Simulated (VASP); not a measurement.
# Al3InAs4 (Amm2) in VASP: further runs

Al3InAs4 is run at these levels: PBE; tasks: single point.

Program: VASP 6.6.1. These are calculated values, not measurements. Logs are shortened: lines on timing, memory, paths and dates and some standing lists are left out, and cuts for length are marked.

### 1 The cell of the first run

The structure is orthorhombic, space group Amm2 (No. 38). The conventional cell has a = 3.901 Å, b = 7.801 Å, c = 11.032 Å, α = 90.00°, β = 90.00°, γ = 90.00°. Within 3.2 Å of Al (site symmetry mm2) lie 4 As at 2.39 Å. Within 3.2 Å of Al (site symmetry m) lie 4 As at 2.39 Å. Within 3.2 Å of In (site symmetry mm2) lie 4 As at 2.39 Å. As (site symmetry m) has 3 Al at 2.39 Å and 1 In at 2.39 Å within 3.2 Å. As (site symmetry mm2) has 2 In at 2.39 Å and 2 Al at 2.39 Å within 3.2 Å. Within 3.2 Å of As (site symmetry mm2) lie 4 Al at 2.39 Å.

### 2 Single point, PBE

The input, INCAR:

```
PREC     = Accurate       # precision mode
ENCUT    = 520            # plane-wave cutoff, eV
EDIFF    = 1E-6           # SCF threshold, eV
ISMEAR   = 0              # smearing method
SIGMA    = 0.1            # smearing width, eV
LREAL    = F              # projectors in reciprocal space
LASPH    = T              # aspherical terms in the spheres
NELM     = 80             # most SCF steps
ALGO     = Normal         # electronic algorithm
ISIF     = 2              # what is computed and relaxed
LWAVE    = F              # write WAVECAR
LCHARG   = F              # write CHGCAR
GGA      = PE             # functional
NBANDS   = 31             # bands
```

The input, KPOINTS:

```
Automatic mesh
0
Gamma
  4 4 4
```

The input, POSCAR:

```
Al3InAs4
1.0
    3.9005255000      0.0000000000      0.0000000000
    0.0000000000      3.9005255000      5.5161760600
    0.0000000000     -3.9005255000      5.5161760600
Al In As
3 1 4
Direct
    0.0000000000      0.0000000000      0.0000000000
    0.5000000000      0.5000000000      0.0000000000
    0.5000000000      0.0000000000      0.5000000000
    0.0000000000      0.5000000000      0.5000000000
    0.0000000000      0.8750000000      0.3750000000
    0.5000000000      0.3750000000      0.3750000000
    0.0000000000      0.3750000000      0.8750000000
    0.5000000000      0.8750000000      0.8750000000
```

Potentials or basis: VASP PAW PBE potentials, release 64 (Al, In_d, As).

Launch:

```
> cat potpaw_PBE.64/Al/POTCAR potpaw_PBE.64/In_d/POTCAR potpaw_PBE.64/As/POTCAR > POTCAR
> mpirun -np 1 vasp_std > vasp.out
```

OUTCAR:

```text
PREC = Accurate
   ENCUT = 520
   EDIFF = 1E-6
   ISMEAR = 0
   LREAL = F
   LASPH = T
   NELM = 80
   ISIF = 2
   GGA = PE

 ion  position               nearest neighbor table
   1  0.000  0.000  0.000-   8 2.39   8 2.39   5 2.39   7 2.39
   2  0.500  0.500  0.000-   7 2.39   7 2.39   8 2.39   6 2.39
   3  0.500  0.000  0.500-   5 2.39   5 2.39   8 2.39   6 2.39
   4  0.000  0.500  0.500-   6 2.39   6 2.39   7 2.39   5 2.39
   5  0.000  0.875  0.375-   3 2.39   3 2.39   4 2.39   1 2.39
   6  0.500  0.375  0.375-   4 2.39   4 2.39   2 2.39   3 2.39
   7  0.000  0.375  0.875-   2 2.39   2 2.39   4 2.39   1 2.39
   8  0.500  0.875  0.875-   1 2.39   1 2.39   3 2.39   2 2.39

  LATTYP: Found a base centered orthorhombic cell.
 ALAT       =     7.8010510000
 B/A-ratio  =     1.4142135617
 C/A-ratio  =     0.5000000000

  Lattice vectors:

 A1 = (   0.0000000000,   3.9005255000,  -5.5161760600)
 A2 = (   0.0000000000,   3.9005255000,   5.5161760600)
 A3 = (   3.9005255000,   0.0000000000,   0.0000000000)

Analysis of symmetry for initial positions (statically):
=====================================================================
 Subroutine PRICEL returns:
 Original cell was already a primitive cell.

 Routine SETGRP: Setting up the symmetry group for a
 base centered orthorhombic supercell.

 Subroutine GETGRP returns: Found  4 space group operations
 (whereof  4 operations were pure point group operations)
 out of a pool of  8 trial point group operations.

The static configuration has the point symmetry C_2v.

Analysis of symmetry for dynamics (positions and initial velocities):
=====================================================================
 Subroutine PRICEL returns:
 Original cell was already a primitive cell.

 Routine SETGRP: Setting up the symmetry group for a
 base centered orthorhombic supercell.

 Subroutine GETGRP returns: Found  4 space group operations
 (whereof  4 operations were pure point group operations)
 out of a pool of  8 trial point group operations.

The dynamic configuration has the point symmetry C_2v.

 Subroutine INISYM returns: Found  4 space group operations
 (whereof  4 operations are pure point group operations),
 and found     1 'primitive' translations

----------------------------------------------------------------------------------------

                                     Primitive cell

  volume of cell :     167.8473

  direct lattice vectors                    reciprocal lattice vectors
     3.900525500  0.000000000  0.000000000     0.256375711  0.000000000  0.000000000
     0.000000000  3.900525500  5.516176060     0.000000000  0.128187856  0.090642502
     0.000000000 -3.900525500  5.516176060     0.000000000 -0.128187856  0.090642502

  length of vectors
     3.900525500  6.755908340  6.755908340     0.256375711  0.156997419  0.156997419

  position of ions in fractional coordinates (direct lattice)
     0.000000000  0.000000000  0.000000000
     0.500000000  0.500000000  0.000000000
     0.500000000  0.000000000  0.500000000
     0.000000000  0.500000000  0.500000000
     0.000000000  0.875000000  0.375000000
     0.500000000  0.375000000  0.375000000
     0.000000000  0.375000000  0.875000000
     0.500000000  0.875000000  0.875000000

  ion indices of the primitive-cell ions
   primitive index   ion index
                 1           1
                 2           2
                 3           3
                 4           4
                 5           5
                 6           6
                 7           7
                 8           8

----------------------------------------------------------------------------------------

 KPOINTS: Automatic mesh

Automatic generation of k-mesh.
 Grid dimensions read from file:
 generate k-points for:    4    4    4

 Generating k-lattice:

  Cartesian coordinates                     Fractional coordinates (reciprocal lattice)
     0.064093928  0.000000000  0.000000000     0.250000000  0.000000000  0.000000000
     0.000000000  0.032046964  0.022660626     0.000000000  0.250000000  0.000000000
     0.000000000 -0.032046964  0.022660626     0.000000000  0.000000000  0.250000000

  Length of vectors
     0.064093928  0.039249355  0.039249355

  Shift w.r.t. Gamma in fractional coordinates (k-lattice)
     0.000000000  0.000000000  0.000000000

 Subroutine IBZKPT returns following result:
 ===========================================

 Found     21 irreducible k-points:

 Following reciprocal coordinates:
            Coordinates               Weight
  0.000000  0.000000  0.000000      1.000000
  0.250000  0.000000  0.000000      2.000000
  0.500000  0.000000  0.000000      1.000000
  0.000000  0.250000  0.000000      4.000000
  0.250000  0.250000  0.000000      8.000000
  0.500000  0.250000  0.000000      4.000000
[... 13 lines left out ...]
  0.250000  0.500000  0.500000      2.000000
  0.500000  0.500000  0.500000      1.000000
   k-points           NKPTS =     21   k-points in BZ     NKDIM =     21   number of bands    NBANDS=     31
   number of dos      NEDOS =    301   number of ions     NIONS =      8
   total plane-waves  NPLWV =  75000
   dimension x,y,z NGX =    30 NGY =   50 NGZ =   50
   dimension x,y,z NGXF=    60 NGYF=  100 NGZF=  100
   ions per type =               3   1   4
   NGX,Y,Z   is equivalent  to a cutoff of  12.79, 12.30, 12.30 a.u.
   NGXF,Y,Z  is equivalent  to a cutoff of  25.57, 24.61, 24.61 a.u.
 SYSTEM =  unknown system
   PREC   = accura    normal or accurate (medium, high low for compatibility)
   ISTART =      0    job   : 0-new  1-cont  2-samecut
   ICHARG =      2    charge: 1-file 2-atom 10-const
   ISPIN  =      1    spin polarized calculation?
   LNONCOLLINEAR =      F non collinear calculations
   LSORBIT =      F    spin-orbit coupling
   LASPH  =      T    aspherical Exc in radial PAW
   ENCUT  =  520.0 eV  38.22 Ry    6.18 a.u.   7.25 12.56 12.56*2*pi/ulx,y,z
   NELM   =     80;   NELMIN=  2; NELMDL= -5     # of ELM steps
   EDIFF  = 0.1E-05   stopping-criterion for ELM
   LREAL  =      F    real-space projection
   EDIFFG = 0.1E-04   stopping-criterion for IOM
   NSW    =      0    number of steps for IOM
   IBRION =     -1    ionic relax: 0-MD 1-quasi-New 2-CG
   NFREE  =      0    steps in history (QN), initial steepest desc. (CG)
   ISIF   =      2    stress and relaxation
   ISYM   =      2    0-nonsym 1-usesym 2-fastsym
   POTIM  = 0.5000    time-step for ionic-motion
   TEBEG  =    0.0;   TEEND  =   0.0 temperature during run
   PSTRESS=    0.0 pullay stress
   NELECT =      42.0000    total number of electrons
   NUPDOWN=      -1.0000    fix difference up-down
   EMIN   =  10.00;   EMAX   =-10.00  energy-range for DOS
   EFERMI =   0.00;   METHOD = LEGACY
   ISMEAR =     0;   SIGMA  =   0.10  broadening in eV -4-tet -1-fermi 0-gaus
   EFERMI_NEDOS =   21; number of points for ismear=-14 and -15
   IALGO  =     38    algorithm
   IMIX   =      4    mixing-type and parameters
     AMIX     =   0.40;   BMIX     =  1.00
     AMIX_MAG =   1.60;   BMIX_MAG =  1.00
  volume/ion in A,a.u.               =      20.98       141.59
  Fermi-wavevector in a.u.,A,eV,Ry     =   1.031620  1.949479 14.479866  1.064240
  Thomas-Fermi vector in A             =   2.165777
   LORBIT       =      0    0 simple, 1 ext, 2 COOP (PROOUT), +10 PAW based schemes
   GGA     = PE    functional components
   LHFCALC =     F    Hartree Fock is set to
   AEXX    =    0.0000 exact exchange contribution
   IVDW    =     0    specifies the selected vdW correction
   LEPSILON=     F    determine dielectric tensor
   LRPA    =     F    only Hartree local field effects (RPA)
 non-spin polarized calculation
 Gauss-broadening in eV      SIGMA  =   0.10
  energy-cutoff  :      520.00
  volume of cell :      167.85
 maximum number of plane-waves:      4593
 NGX is ok and might be reduce to    30

 number of electron      41.9999985 magnetization

 Free energy of the ion-electron system (eV)
  ---------------------------------------------------
  ext. energy  EPLUGINS =         0.00000000
  ---------------------------------------------------
  free energy    TOTEN  =       -33.93149242 eV

  energy without entropy =      -33.93149242  energy(sigma->0) =      -33.93149242

 E-fermi :   5.9171     XC(G=0):  -9.5990

 val. band max:        5.4393812620   @ k =   0.0000   0.0000   0.0000
 cond. band min:       6.5680943550   @ k =   0.5000   0.5000   0.5000
 fundamental gap:      1.1287130930
 Fermi energy:         5.9170691551

 k-point     1 :       0.0000    0.0000    0.0000
  band No.  band energies     occupation
      1      -9.4496      2.00000
      2      -9.3565      2.00000
      3      -9.2042      2.00000
      4      -9.0566      2.00000
      5      -9.0161      2.00000
      6      -7.3978      2.00000
[... 23 lines left out ...]
     30       9.9499      0.00000
     31      10.0513      0.00000

 k-point     2 :       0.2500    0.0000    0.0000
  band No.  band energies     occupation
      1      -9.4303      2.00000
      2      -9.3438      2.00000
      3      -9.2467      2.00000
      4      -9.0413      2.00000
      5      -9.0408      2.00000
      6      -6.8884      2.00000
[... 23 lines left out ...]
     30      10.4056      0.00000
     31      11.2753      0.00000

 k-point     3 :       0.5000    0.0000    0.0000
  band No.  band energies     occupation
      1      -9.4544      2.00000
      2      -9.3313      2.00000
      3      -9.2421      2.00000
      4      -9.0660      2.00000
      5      -9.0204      2.00000
      6      -5.7608      2.00000
[... 601 lines left out ...]
     30      11.1674      0.00000
     31      11.2182      0.00000

 k-point    21 :       0.5000    0.5000    0.5000
  band No.  band energies     occupation
      1      -9.4584      2.00000
      2      -9.3272      2.00000
      3      -9.2426      2.00000
      4      -9.0670      2.00000
      5      -9.0190      2.00000
      6      -5.6407      2.00000
[... 23 lines left out ...]
     30      10.0988      0.00000
     31      10.2423      0.00000

------------------------ aborting loop because EDIFF is reached ----------------------------------------

  FORCE on cell =-STRESS in cart. coord.  units (eV):
  Direction    XX          YY          ZZ          XY          YZ          ZX
  --------------------------------------------------------------------------------------
  -------------------------------------------------------------------------------------
  Total       18.2040921     17.3089328     17.1646050      0.0000000      0.0000000      0.0000000
  in kB      173.7661777    165.2214832    163.8438099      0.0000000      0.0000000      0.0000000
  external PRESSURE =     167.6104902 kB  Pullay stress =       0.0000000 kB

 VOLUME and BASIS-vectors are now :
 -----------------------------------------------------------------------------
  energy-cutoff  :      520.00
  volume of cell :      167.85
      direct lattice vectors                 reciprocal lattice vectors
     3.900525500  0.000000000  0.000000000     0.256375711  0.000000000  0.000000000
     0.000000000  3.900525500  5.516176060     0.000000000  0.128187856  0.090642502
     0.000000000 -3.900525500  5.516176060     0.000000000 -0.128187856  0.090642502

 POSITION                                       TOTAL-FORCE (eV/Angst)
 -----------------------------------------------------------------------------------
      0.00000      0.00000      0.00000         0.000000     -0.000000      0.093385
      1.95026      1.95026      2.75809         0.000000     -0.143049     -0.004593
      1.95026     -1.95026      2.75809         0.000000      0.143049     -0.004593
      0.00000      0.00000      5.51618         0.000000     -0.000000     -0.079379
      0.00000      1.95026      6.89522         0.000000      1.723632      1.235103
      1.95026      0.00000      4.13713         0.000000     -0.000000     -2.473248
      0.00000     -1.95026      6.89522         0.000000     -1.723632      1.235103
      1.95026      0.00000      9.65331         0.000000     -0.000000     -0.001777
 -----------------------------------------------------------------------------------
    total drift:                                0.000000     -0.000000      0.000047

  FREE ENERGIE OF THE ION-ELECTRON SYSTEM (eV)
  ---------------------------------------------------
  free  energy   TOTEN  =       -33.9314924186 eV

  energy  without entropy=      -33.9314924186  energy(sigma->0) =      -33.93149242
```

Wall time 70 s (1 thread of Intel Xeon 6975P-C (Granite Rapids), shared host); peak memory 0.31 GiB.

Results:

```yaml
Free_energy: -33.9315 eV
Pressure: 16.8 GPa
Largest_force: 2.473 eV/Å
Band_gap_on_the_k_mesh: 1.13 eV (least direct gap 1.16 eV)
```

Forces in eV/Å, atoms in the order of the input:
```
Al   0.000  0.000  0.093
Al   0.000 -0.143 -0.005
Al   0.000  0.143 -0.005
In   0.000  0.000 -0.079
As   0.000  1.724  1.235
As   0.000  0.000 -2.473
As   0.000 -1.724  1.235
As   0.000  0.000 -0.002
```

Caveat: the cell stands under pressure; spin-orbit coupling is left out, which moves the levels of the heavy elements; forces of over 1 eV/Å act on the atoms, so gaps and moduli don't describe the material at rest.

### 3 Single point, PBE

This run uses another cell than the first one, of 24.84 Å³/atom.

The input, INCAR:

```
PREC = Accurate
ENCUT = 520
EDIFF = 1E-6
ISMEAR = 0
SIGMA = 0.1
LREAL = False
LASPH = True
NELM = 100
ALGO = Normal
ISIF = 2
LWAVE = False
LCHARG = True
GGA = PE
LELF = True
LVHAR = True
NBANDS = 31
```

KPOINTS is that of step 2.

The input, POSCAR:

```
Al3InAs4
1.0
    4.1450019196      0.0000000000      0.0000000000
    0.0000000000      4.1262785283      5.8093116831
    0.0000000000     -4.1262785283      5.8093116831
Al In As
3 1 4
Direct
    0.0000000000     -0.0001375408     -0.0001375408
    0.5000000000      0.5004470001     -0.0010939154
    0.5000000000     -0.0010939154      0.5004470001
    0.0000000000      0.5004060438      0.5004060438
    0.0000000000      0.8913659372      0.3700693714
    0.5000000000      0.3636350670      0.3636350670
    0.0000000000      0.3700693714      0.8913659372
    0.5000000000      0.8753080367      0.8753080367
```

Potentials or basis: VASP PAW PBE potentials, release 64 (Al, In_d, As).

Launch:

```
> cat potpaw_PBE.64/Al/POTCAR potpaw_PBE.64/In_d/POTCAR potpaw_PBE.64/As/POTCAR > POTCAR
> mpirun -np 1 vasp_std > vasp.out
```

Wall time 79 s (1 thread of Intel Xeon 6975P-C (Granite Rapids), shared host); peak memory 0.35 GiB.

It converged, with:

| Property | Result |
| --- | --- |
| Free energy | -35.6655 eV |
| Pressure | 0.2 GPa |
| Largest force | 0.006 eV/Å |
| Band gap on the k mesh | 1.01 eV |

Forces on the atoms (eV/Å):
```
Al   0.000  0.000  0.002
Al   0.000  0.002 -0.002
Al   0.000 -0.002 -0.002
In   0.000  0.000 -0.004
As   0.000  0.005  0.003
As   0.000  0.000  0.001
As   0.000 -0.005  0.003
As   0.000  0.000 -0.002
```

Levels at points of the mesh, in eV from the valence-band top:
```csv
k point,band 19,band 20,band 21,band 22,band 23,band 24
"(0.00, 0.00, 0.00)",-0.13,-0.10,0.00,1.01,1.27,1.63
"(0.50, 0.00, 0.00)",-2.66,-1.21,-0.86,2.80,3.12,4.19
"(0.00, 0.50, 0.00)",-0.78,-0.41,-0.34,1.83,2.03,2.13
"(0.50, 0.50, 0.00)",-1.81,-1.64,-1.40,2.18,2.19,2.37
"(0.00, 0.50, 0.50)",-1.25,-1.22,-0.72,2.20,2.33,2.74
"(0.50, 0.50, 0.50)",-0.94,-0.83,-0.75,1.29,1.41,1.43
```

Caveat: spin-orbit coupling is left out, which moves the levels of the heavy elements.

### 4 Single point, PBE

This run uses another cell than the first one, of 24.88 Å³/atom.

The input, INCAR:

```
SYSTEM = Al3InAs4
  PREC = Accurate
  ENCUT = 520
  EDIFF = 1E-7
  ISMEAR = 0
  SIGMA = 0.02
  LREAL = .False.
  LASPH = .True.
  NELM = 80
  ALGO = Normal
  ISIF = 2
  LWAVE = .False.
  LCHARG = .False.
  GGA = PE
  NBANDS = 31
```

The input, KPOINTS:

```
regular mesh
0
Gamma
  8 4 4
  0 0 0
```

The input, POSCAR:

```
Al3InAs4
1.0
    4.1269293432      0.0000000000      0.0000000000
    0.0000000000      4.1296908240      5.8385457507
    0.0000000000     -4.1296908240      5.8385457507
Al In As
3 1 4
Direct
    0.0000000000      1.0000502251      1.0000502251
    0.5000000000      0.5005479424      0.9991985286
    0.5000000000      0.9991985286      0.5005479424
    0.0000000000      0.5007006378      0.5007006378
    0.0000000000      0.8911227425      0.3697221394
    0.5000000000      0.3635939016      0.3635939016
    0.0000000000      0.3697221394      0.8911227425
    0.5000000000      0.8750638826      0.8750638826
```

Launch:

```
> cat potpaw_PBE.64/Al/POTCAR potpaw_PBE.64/In_d/POTCAR potpaw_PBE.64/As/POTCAR > POTCAR
> mpirun -np 1 vasp_std > vasp.out
```

Run time: 2.1 min. Hardware: 1 thread of Intel Xeon 6975P-C (Granite Rapids), shared host; peak memory 0.41 GiB.

The run converged. Its results:

* Free energy: -35.7419 eV
* Pressure: 0.1 GPa
* Largest force: 0.008 eV/Å
* Band gap on the k mesh: 0.97 eV

Forces on the atoms (eV/Å):
```
Al   0.000  0.000 -0.008
Al   0.000  0.001 -0.001
Al   0.000 -0.001 -0.001
In   0.000  0.000 -0.003
As   0.000 -0.003  0.001
As   0.000  0.000  0.008
As   0.000  0.003  0.001
As   0.000  0.000  0.003
```

Levels at points of the mesh, in eV from the valence-band top:
| k point | band 18 | band 19 | band 20 | band 21 | band 22 | band 23 | band 24 | band 25 |
| --- | --- | --- | --- | --- | --- | --- | --- | --- |
| (0.00, 0.00, 0.00) | -0.90 | -0.18 | -0.14 | 0.00 | 0.97 | 1.26 | 1.62 | 1.65 |
| (0.50, 0.00, 0.00) | -2.85 | -2.69 | -1.23 | -0.88 | 2.77 | 3.09 | 4.12 | 4.15 |
| (0.00, 0.50, 0.00) | -0.83 | -0.83 | -0.46 | -0.33 | 1.81 | 2.02 | 2.16 | 2.55 |
| (0.50, 0.50, 0.00) | -1.86 | -1.85 | -1.68 | -1.44 | 2.14 | 2.15 | 2.32 | 2.67 |
| (0.00, 0.50, 0.50) | -1.45 | -1.25 | -1.23 | -0.70 | 2.20 | 2.34 | 2.78 | 3.04 |
| (0.50, 0.50, 0.50) | -1.20 | -0.99 | -0.89 | -0.78 | 1.25 | 1.36 | 1.40 | 1.72 |

Caveat: spin-orbit coupling is left out, which moves the levels of the heavy elements.

### 5 Summary

```tsv
cell	k mesh	smearing	gap on the mesh (eV)	pressure (GPa)	largest force (eV/Å)
a = 3.901, b = 6.756, c = 6.756 Å, angles 70.5, 90.0, 90.0°, 8 atoms, atomic positions A	4 × 4 × 4	gaussian 0.1 eV	1.13	16.8	2.47
a = 4.145, b = 7.126, c = 7.126 Å, angles 70.8, 90.0, 90.0°, 8 atoms, atomic positions B	4 × 4 × 4	gaussian 0.1 eV	1.01	0.2	0.01
a = 4.127, b = 7.151, c = 7.151 Å, angles 70.5, 90.0, 90.0°, 8 atoms, atomic positions C	8 × 4 × 4	gaussian 0.02 eV	0.97	0.1	0.01
```

Alike in all rows: task single point; level PBE; potentials or basis VASP PAW PBE potentials, release 64 (Al, In_d, As); no spin polarisation; cutoff (eV) 520.

Caveats: spin-orbit coupling is left out, which moves the levels of the heavy elements; the cell stands under pressure (at least some runs); forces of over 1 eV/Å act on the atoms, so gaps and moduli don't describe the material at rest (at least some runs).

Absolute energies hang on the potentials; compare differences alone.
